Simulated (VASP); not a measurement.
Write the native input for VASP 6.6.1 that does the following.

| Item | Value |
| --- | --- |
| Task | single point |
| Functional | PBE |
| Potentials or basis | VASP PAW PBE potentials, release 64 (Mg, O, Hg) |
| Cutoff | 520 eV |
| k mesh | 2 × 2 × 4 |
| Occupations | fermi-dirac, width 0.039 eV |
| Spin | no spin polarisation |
| Dipole correction | no |
| Further INCAR settings | LREAL = Auto; ALGO = Normal; EDIFF = 1e-06; NBANDS = 66 |

The structure of MgHgO2 lies in POSCAR:

```
MgHgO2
1.0
    6.7969990000      0.0000000000      0.0000000000
    0.0000000000      6.7969990000      0.0000000000
    0.0000000000      0.0000000000      5.0553390000
Mg O Hg
4 8 4
Direct
    0.0016972196     -0.0049992651      0.0088005968
   -0.0154168038      0.5013358101      0.0122868120
    0.4914267311     -0.0056566140      0.0039922150
    0.4919343081      0.4967895390      0.0052603792
   -0.0105715773      0.2444511173      0.2075358349
    0.2485139398      0.0031766961      0.8053734873
    0.0185851138      0.7455719796      0.2117822366
    0.2497275636      0.4945673819      0.8090937126
    0.5086274104      0.2508632118      0.1983750249
    0.7634104404      0.0002125938      0.8013500183
    0.5032874067      0.7510982420      0.2086963901
    0.7299677402      0.4992270854      0.8093704497
    0.2506662131      0.2474290492      0.4941146380
    0.2527471315      0.7505294616      0.4996721288
    0.7476124390      0.2533557825      0.4965124990
    0.7487474987      0.7508051715      0.4987891020
```

The input as run:

INCAR

```
ALGO = Normal ; EDIFF = 1E-6
ENCUT = 520 ; GGA = PE
ISIF = 2 ; ISMEAR = -1
LASPH = True ; LCHARG = False
LREAL = Auto ; LWAVE = False
NBANDS = 66 ; NELM = 100
PREC = Accurate ; SIGMA = 0.039
```

KPOINTS

```
k-points
0
Gamma
  2 2 4
```

Potentials or basis: VASP PAW PBE potentials, release 64 (Mg, O, Hg).

The run is started by

```bash
$ cat potpaw_PBE.64/Mg/POTCAR potpaw_PBE.64/O/POTCAR potpaw_PBE.64/Hg/POTCAR > POTCAR
$ mpirun -np 1 vasp_std > vasp.out
```

It gave:

The pressure is 3.7 GPa, the largest force is 1.224 eV/Å and the band gap on the k mesh is 0.02 eV.

Caveat: the k points lie up to 0.46 Å⁻¹ apart; the smearing spreads over this small gap; the atoms stand as in a frame of molecular dynamics; spin-orbit coupling is left out, which moves the levels of the heavy elements; forces of over 1 eV/Å act on the atoms, so gaps and moduli don't describe the material at rest.

Wall time 5.6 min on 1 thread of Intel(R) Xeon(R) Platinum 8124M CPU @ 3.00GHz (Skylake/Cascade Lake), with other jobs on the host, peak memory 0.4 GiB.
